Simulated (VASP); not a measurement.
# MnAl2 (Fm-3m) in VASP: settings compared

Aim: see how the results for MnAl2 move with the level of theory and the settings. Levels: PBE, PBE+U. Tasks: single point, relaxation of cell and atoms.

Program: VASP 6.6.1. These are calculated values, not measurements. Logs are shortened: lines on timing, memory, paths and dates and some standing lists are left out, and cuts for length are marked.

## Step 1: The cell of the first run

Symmetry: Fm-3m, No. 225, cubic system. Conventional cell: a = 5.767 Å, b = 5.767 Å, c = 5.767 Å, α = 90.00°, β = 90.00°, γ = 90.00°. Mn (site symmetry m-3m) has 8 Al at 2.50 Å within 3.3 Å. Al (site symmetry -43m) has 4 Mn at 2.50 Å and 6 Al at 2.88 Å within 3.3 Å.

## Step 2: Single point, PBE

INCAR

```
PREC = Accurate
ENCUT = 500
EDIFF = 1E-6
ISMEAR = 0
SIGMA = 0.0215
LREAL = F
LASPH = T
NELM = 120
ALGO = Normal
ISIF = 2
LWAVE = F
LCHARG = F
GGA = PE
NBANDS = 16
GGA_COMPAT = F
```

KPOINTS

```
regular mesh
0
Gamma
  5 5 5
```

POSCAR

```
MnAl2
1.0
    0.0000000000      2.8834165380      2.8834165380
    2.8834165380      0.0000000000      2.8834165380
    2.8834165380      2.8834165380      0.0000000000
Mn Al
1 2
Direct
    0.0000000000      0.0000000000      0.0000000000
    0.2500000000      0.2500000000      0.2500000000
    0.7500000000      0.7500000000      0.7500000000
```

Potentials or basis: VASP PAW PBE potentials, release 64 (Mn_pv, Al).

Run with:

```sh
$ cat potpaw_PBE.64/Mn_pv/POTCAR potpaw_PBE.64/Al/POTCAR > POTCAR
$ mpirun -np 1 vasp_std > vasp.out
```

OUTCAR:

```text
PREC = Accurate
   ENCUT = 500
   EDIFF = 1E-6
   ISMEAR = 0
   LREAL = F
   LASPH = T
   NELM = 120
   ISIF = 2
   GGA = PE

 ion  position               nearest neighbor table
   1  0.000  0.000  0.000-   3 2.50   3 2.50   3 2.50   2 2.50   2 2.50   2 2.50   3 2.50   2 2.50

   2  0.250  0.250  0.250-   1 2.50   1 2.50   1 2.50   1 2.50   3 2.88   3 2.88   3 2.88   3 2.88
                             3 2.88   3 2.88
   3  0.750  0.750  0.750-   1 2.50   1 2.50   1 2.50   1 2.50   2 2.88   2 2.88   2 2.88   2 2.88
                             2 2.88   2 2.88

  LATTYP: Found a face centered cubic cell.
 ALAT       =     5.7668330760

  Lattice vectors:

 A1 = (   0.0000000000,   2.8834165380,   2.8834165380)
 A2 = (   2.8834165380,   0.0000000000,   2.8834165380)
 A3 = (   2.8834165380,   2.8834165380,   0.0000000000)

Analysis of symmetry for initial positions (statically):
=====================================================================
 Subroutine PRICEL returns:
 Original cell was already a primitive cell.

 Routine SETGRP: Setting up the symmetry group for a
 face centered cubic supercell.

 Subroutine GETGRP returns: Found 48 space group operations
 (whereof 48 operations were pure point group operations)
 out of a pool of 48 trial point group operations.

The static configuration has the point symmetry O_h .

Analysis of symmetry for dynamics (positions and initial velocities):
=====================================================================
 Subroutine PRICEL returns:
 Original cell was already a primitive cell.

 Routine SETGRP: Setting up the symmetry group for a
 face centered cubic supercell.

 Subroutine GETGRP returns: Found 48 space group operations
 (whereof 48 operations were pure point group operations)
 out of a pool of 48 trial point group operations.

The dynamic configuration has the point symmetry O_h .

 Subroutine INISYM returns: Found 48 space group operations
 (whereof 48 operations are pure point group operations),
 and found     1 'primitive' translations

----------------------------------------------------------------------------------------

                                     Primitive cell

  volume of cell :      47.9460

[... 73 lines left out ...]
   ENCUT  =  500.0 eV  36.75 Ry    6.06 a.u.   7.43  7.43  7.43*2*pi/ulx,y,z
   NELM   =    120;   NELMIN=  2; NELMDL= -5     # of ELM steps
   EDIFF  = 0.1E-05   stopping-criterion for ELM
   LREAL  =      F    real-space projection
   EDIFFG = 0.1E-04   stopping-criterion for IOM
   NSW    =      0    number of steps for IOM
   IBRION =     -1    ionic relax: 0-MD 1-quasi-New 2-CG
   NFREE  =      0    steps in history (QN), initial steepest desc. (CG)
   ISIF   =      2    stress and relaxation
   ISYM   =      2    0-nonsym 1-usesym 2-fastsym
   POTIM  = 0.5000    time-step for ionic-motion
   TEBEG  =    0.0;   TEEND  =   0.0 temperature during run
   PSTRESS=    0.0 pullay stress
   NELECT =      19.0000    total number of electrons
   NUPDOWN=      -1.0000    fix difference up-down
   EMIN   =  10.00;   EMAX   =-10.00  energy-range for DOS
   EFERMI =   0.00;   METHOD = LEGACY
   ISMEAR =     0;   SIGMA  =   0.02  broadening in eV -4-tet -1-fermi 0-gaus
   EFERMI_NEDOS =   21; number of points for ismear=-14 and -15
   IALGO  =     38    algorithm
   IMIX   =      4    mixing-type and parameters
     AMIX     =   0.40;   BMIX     =  1.00
     AMIX_MAG =   1.60;   BMIX_MAG =  1.00
  volume/ion in A,a.u.               =      15.98       107.85
  Fermi-wavevector in a.u.,A,eV,Ry     =   1.202473  2.272344 19.673224  1.445941
  Thomas-Fermi vector in A             =   2.338253
   LORBIT       =      0    0 simple, 1 ext, 2 COOP (PROOUT), +10 PAW based schemes
   GGA     = PE    functional components
   LHFCALC =     F    Hartree Fock is set to
   AEXX    =    0.0000 exact exchange contribution
   IVDW    =     0    specifies the selected vdW correction
   LEPSILON=     F    determine dielectric tensor
   LRPA    =     F    only Hartree local field effects (RPA)
 non-spin polarized calculation
 Gauss-broadening in eV      SIGMA  =   0.02
  energy-cutoff  :      500.00
  volume of cell :       47.95
 maximum number of plane-waves:      1243
 NGX is ok and might be reduce to    30
   NGX = 15   NGY = 15   NGZ = 15

 number of electron      19.0000016 magnetization

 Free energy of the ion-electron system (eV)
  ---------------------------------------------------
  ext. energy  EPLUGINS =         0.00000000
  ---------------------------------------------------
  free energy    TOTEN  =       -15.71649968 eV

  energy without entropy =      -15.71466840  energy(sigma->0) =      -15.71558404

 E-fermi :   6.7216     XC(G=0): -10.6046

 val. band max:        6.7101191597   @ k =  -0.4000   0.2000   0.0000
 cond. band min:       6.8092906663   @ k =  -0.4000   0.4000   0.2000
 fundamental gap:      0.0991715066
 Fermi energy:         6.7216444132

 k-point     1 :       0.0000    0.0000    0.0000
  band No.  band energies     occupation
      1     -40.3256      2.00000
      2     -40.3256      2.00000
      3     -40.3256      2.00000
      4      -2.4565      2.00000
      5       4.8880      2.00000
      6       4.8880      2.00000
[... 167 lines left out ...]
      3     -40.3265      2.00000
      4       0.9419      2.00000
      5       2.6061      2.00000
      6       3.8453      2.00000
[... 8 lines left out ...]
     15      13.3182      0.00000
     16      15.8232      0.00000

------------------------ aborting loop because EDIFF is reached ----------------------------------------

  FORCE on cell =-STRESS in cart. coord.  units (eV):
  Direction    XX          YY          ZZ          XY          YZ          ZX
  --------------------------------------------------------------------------------------
  -------------------------------------------------------------------------------------
  Total       -0.0302937     -0.0302937     -0.0302937     -0.0000000     -0.0000000      0.0000000
  in kB       -1.0123049     -1.0123049     -1.0123049     -0.0000000     -0.0000000      0.0000000
  external PRESSURE =      -1.0123049 kB  Pullay stress =       0.0000000 kB

 VOLUME and BASIS-vectors are now :
 -----------------------------------------------------------------------------
  energy-cutoff  :      500.00
  volume of cell :       47.95
      direct lattice vectors                 reciprocal lattice vectors
     0.000000000  2.883416538  2.883416538    -0.173405401  0.173405401  0.173405401
     2.883416538  0.000000000  2.883416538     0.173405401 -0.173405401  0.173405401
     2.883416538  2.883416538  0.000000000     0.173405401  0.173405401 -0.173405401

 POSITION                                       TOTAL-FORCE (eV/Angst)
 -----------------------------------------------------------------------------------
      0.00000      0.00000      0.00000        -0.000000      0.000000     -0.000000
      1.44171      1.44171      1.44171        -0.000000     -0.000000     -0.000000
      4.32512      4.32512      4.32512         0.000000      0.000000      0.000000
 -----------------------------------------------------------------------------------
    total drift:                                0.000000     -0.000000     -0.000000

  FREE ENERGIE OF THE ION-ELECTRON SYSTEM (eV)
  ---------------------------------------------------
  free  energy   TOTEN  =       -15.7164996789 eV

  energy  without entropy=      -15.7146683988  energy(sigma->0) =      -15.71558404
```

OSZICAR:

```text
N       E                     dE             d eps       ncg     rms          rms(c)
DAV:   1     0.964613227806E+02    0.96461E+02   -0.98105E+03   344   0.108E+03
DAV:   2    -0.146360309109E+02   -0.11110E+03   -0.10830E+03   344   0.276E+02
DAV:   3    -0.172329981368E+02   -0.25970E+01   -0.25741E+01   456   0.485E+01
DAV:   4    -0.172677059386E+02   -0.34708E-01   -0.34704E-01   376   0.537E+00
DAV:   5    -0.172688038147E+02   -0.10979E-02   -0.10979E-02   424   0.959E-01    0.138E+01
DAV:   6    -0.244337225879E+02   -0.71649E+01   -0.43194E+01   344   0.730E+01    0.299E+01
DAV:   7    -0.157204354281E+02    0.87133E+01   -0.30880E+01   336   0.573E+01    0.250E+00
DAV:   8    -0.157331984910E+02   -0.12763E-01   -0.47292E-01   400   0.418E+00    0.155E+00
DAV:   9    -0.157178512266E+02    0.15347E-01   -0.53116E-02   336   0.271E+00    0.517E-01
DAV:  10    -0.157164621356E+02    0.13891E-02   -0.49838E-03   416   0.739E-01    0.850E-02
DAV:  11    -0.157164790567E+02   -0.16921E-04   -0.16209E-04   360   0.102E-01    0.451E-02
DAV:  12    -0.157164998463E+02   -0.20790E-04   -0.24209E-05   376   0.368E-02    0.630E-03
DAV:  13    -0.157164996789E+02    0.16739E-06   -0.61223E-07   280   0.799E-03
   1 F= -.15716500E+02 E0= -.15715584E+02  d E =-.183128E-02
```

stdout:

```text
POSCAR found type information on POSCAR MnAl
 POSCAR found :  2 types and       3 ions
 scaLAPACK will be used
 LDA part: xc-table for (Slater+PW92), standard interpolation
 POSCAR, INCAR and KPOINTS ok, starting setup
 FFT: planning ... GRIDC
 FFT: planning ... GRID_SOFT
 FFT: planning ... GRID
 WAVECAR not read
 entering main loop
```

Wall time 17 s (1 thread of Intel Xeon 8259CL, shared host); peak memory 0.16 GiB.

What came out:

| Property | Result |
| --- | --- |
| Free energy | -15.7165 eV |
| Pressure | -0.1 GPa |
| Band gap on the k mesh | zero (an odd number of electrons rules out a gap without spin polarisation) |

Caveat: the k points lie up to 0.38 Å⁻¹ apart, too coarse for converged energies and pressures of a metal; the run has no spin polarisation.

## Step 3: Single point, PBE+U

This run uses another cell than the first one, of 15.89 Å³/atom.

INCAR

```
SYSTEM = MnAl2
PREC = Accurate
ENCUT = 500
EDIFF = 1E-6
ISMEAR = 0
SIGMA = 0.0215
LREAL = .False.
LASPH = .True.
NELM = 200
ALGO = Normal
ISIF = 2
LWAVE = .False.
LCHARG = .False.
LMAXMIX = 4
LDAU = .True.
LDAUTYPE = 2
LDAUL = 2 -1
LDAUU = 4 0
LDAUJ = 0 0
LDAUPRINT = 1
GGA = PE
NBANDS = 16
GGA_COMPAT = .False.
```

KPOINTS

```
regular mesh
0
Gamma
  5 5 5
  0 0 0
```

POSCAR

```
MnAl2
1.0
    0.0000000000      2.8775787398      2.8775787398
    2.8775787398      0.0000000000      2.8775787398
    2.8775787398      2.8775787398      0.0000000000
Mn Al
1 2
Direct
    0.0000000000      0.0000000000      0.0000000000
    0.2500000000      0.2500000000      0.2500000000
    0.7500000000      0.7500000000      0.7500000000
```

Potentials or basis: VASP PAW PBE potentials, release 64 (Mn_pv, Al).

Run with:

```sh
$ cat potpaw_PBE.64/Mn_pv/POTCAR potpaw_PBE.64/Al/POTCAR > POTCAR
$ mpirun -np 1 vasp_std > vasp.out
```

OUTCAR:

```text
SYSTEM = MnAl2
   PREC = Accurate
   ENCUT = 500
   EDIFF = 1E-6
   ISMEAR = 0
   LREAL = .False.
   LASPH = .True.
   NELM = 200
   ISIF = 2
   GGA = PE

 ion  position               nearest neighbor table
   1  0.000  0.000  0.000-   3 2.49   2 2.49   3 2.49   2 2.49   3 2.49   3 2.49   2 2.49   2 2.49

   2  0.250  0.250  0.250-   1 2.49   1 2.49   1 2.49   1 2.49   3 2.88   3 2.88   3 2.88   3 2.88
                             3 2.88   3 2.88
   3  0.750  0.750  0.750-   1 2.49   1 2.49   1 2.49   1 2.49   2 2.88   2 2.88   2 2.88   2 2.88
                             2 2.88   2 2.88

  LATTYP: Found a face centered cubic cell.
 ALAT       =     5.7551574796

  Lattice vectors:

 A1 = (   0.0000000000,   2.8775787398,   2.8775787398)
 A2 = (   2.8775787398,   0.0000000000,   2.8775787398)
 A3 = (   2.8775787398,   2.8775787398,   0.0000000000)

Analysis of symmetry for initial positions (statically):
=====================================================================
 Subroutine PRICEL returns:
 Original cell was already a primitive cell.

 Routine SETGRP: Setting up the symmetry group for a
 face centered cubic supercell.

 Subroutine GETGRP returns: Found 48 space group operations
 (whereof 48 operations were pure point group operations)
 out of a pool of 48 trial point group operations.

The static configuration has the point symmetry O_h .

Analysis of symmetry for dynamics (positions and initial velocities):
=====================================================================
 Subroutine PRICEL returns:
 Original cell was already a primitive cell.
[... 164 lines left out ...]
  o =  0.7186  v =  0.0000  0.0000  0.0000  0.0000  0.0000  0.0000 -0.4471 -0.0000 -0.8945  0.0000      0.0000  0.0000  0.0000  0.0000  0.0000  0.0000  0.0000  0.0000  0.0000  0.0000
  o =  0.7186  v =  0.0000 -0.4471 -0.0000 -0.8945  0.0000  0.0000  0.0000  0.0000  0.0000  0.0000      0.0000  0.0000  0.0000  0.0000  0.0000  0.0000  0.0000  0.0000  0.0000  0.0000
  o =  0.7186  v =  0.0000 -0.8945 -0.0000  0.4471  0.0000  0.0000  0.0000  0.0000  0.0000  0.0000      0.0000  0.0000  0.0000  0.0000  0.0000  0.0000  0.0000  0.0000  0.0000  0.0000
  o =  0.7186  v =  0.0000  0.0000  0.0000  0.0000  0.0000  0.0000 -0.8945 -0.0000  0.4471  0.0000      0.0000  0.0000  0.0000  0.0000  0.0000  0.0000  0.0000  0.0000  0.0000  0.0000
  o =  0.7186  v =  1.0000  0.0000  0.0000  0.0000  0.0000  0.0000  0.0000  0.0000  0.0000  0.0000      0.0000  0.0000  0.0000  0.0000  0.0000  0.0000  0.0000  0.0000  0.0000  0.0000
  o =  0.7186  v =  0.0000  0.0000  0.0000  0.0000  0.0000  1.0000  0.0000  0.0000  0.0000  0.0000      0.0000  0.0000  0.0000  0.0000  0.0000  0.0000  0.0000  0.0000  0.0000  0.0000

 number of electron      19.0000022 magnetization

 Free energy of the ion-electron system (eV)
  ---------------------------------------------------
  ext. energy  EPLUGINS =         0.00000000
  ---------------------------------------------------
  free energy    TOTEN  =       -11.20843993 eV

  energy without entropy =      -11.20727760  energy(sigma->0) =      -11.20785876

 E-fermi :   7.0258     XC(G=0): -10.6334

 val. band max:        7.0139922917   @ k =   0.2000   0.0000   0.0000
 cond. band min:       7.0789957174   @ k =   0.4000   0.4000   0.0000
 fundamental gap:      0.0650034257
 Fermi energy:         7.0258397043

 k-point     1 :       0.0000    0.0000    0.0000
  band No.  band energies     occupation
      1     -40.3533      2.00000
      2     -40.3533      2.00000
      3     -40.3533      2.00000
      4      -2.4215      2.00000
      5       4.3414      2.00000
      6       4.3414      2.00000
[... 167 lines left out ...]
      3     -40.3542      2.00000
      4       0.9755      2.00000
      5       2.5098      2.00000
      6       3.9509      2.00000
[... 8 lines left out ...]
     15      13.4457      0.00000
     16      15.9292      0.00000

------------------------ aborting loop because EDIFF is reached ----------------------------------------

  FORCE on cell =-STRESS in cart. coord.  units (eV):
  Direction    XX          YY          ZZ          XY          YZ          ZX
  --------------------------------------------------------------------------------------
  -------------------------------------------------------------------------------------
  Total        0.7190782      0.7190782      0.7190782      0.0000000     -0.0000000      0.0000000
  in kB       24.1754772     24.1754772     24.1754772      0.0000000     -0.0000000      0.0000000
  external PRESSURE =      24.1754772 kB  Pullay stress =       0.0000000 kB

 VOLUME and BASIS-vectors are now :
 -----------------------------------------------------------------------------
  energy-cutoff  :      500.00
  volume of cell :       47.66
      direct lattice vectors                 reciprocal lattice vectors
     0.000000000  2.877578740  2.877578740    -0.173757191  0.173757191  0.173757191
     2.877578740  0.000000000  2.877578740     0.173757191 -0.173757191  0.173757191
     2.877578740  2.877578740  0.000000000     0.173757191  0.173757191 -0.173757191

 POSITION                                       TOTAL-FORCE (eV/Angst)
 -----------------------------------------------------------------------------------
      0.00000      0.00000      0.00000        -0.000000     -0.000000     -0.000000
      1.43879      1.43879      1.43879         0.000000      0.000000      0.000000
      4.31637      4.31637      4.31637        -0.000000     -0.000000     -0.000000
 -----------------------------------------------------------------------------------
    total drift:                                0.000000     -0.000000     -0.000000

  FREE ENERGIE OF THE ION-ELECTRON SYSTEM (eV)
  ---------------------------------------------------
  free  energy   TOTEN  =       -11.2084399304 eV

  energy  without entropy=      -11.2072775979  energy(sigma->0) =      -11.20785876
```

It took 22 s on 1 thread of Intel Xeon 8259CL, shared host; peak memory 0.16 GiB.

Results:

```
Free energy            : -11.2084 eV
Pressure               : 2.4 GPa
Band gap on the k mesh : zero (an odd number of electrons rules out a gap without spin polarisation)
```

Eigenvalues of the final occupation matrices:
```csv
site,spin,trace,eigenvalues
site 1 d,1,2.66,0.25 0.25 0.72 0.72 0.72
site 1 d,2,2.66,0.25 0.25 0.72 0.72 0.72
```

Caveat: the k points lie up to 0.38 Å⁻¹ apart, too coarse for converged energies and pressures of a metal; the run has no spin polarisation; U without spin polarisation on a metal has little footing; the U is typed as a test and isn't derived for this compound. Spin polarisation is off, so any magnetic state and its effect on volume and gap are missing.

[end of part 1 of 2]

The gap in the log of VASP goes by the Fermi energy; the results here count the filled bands.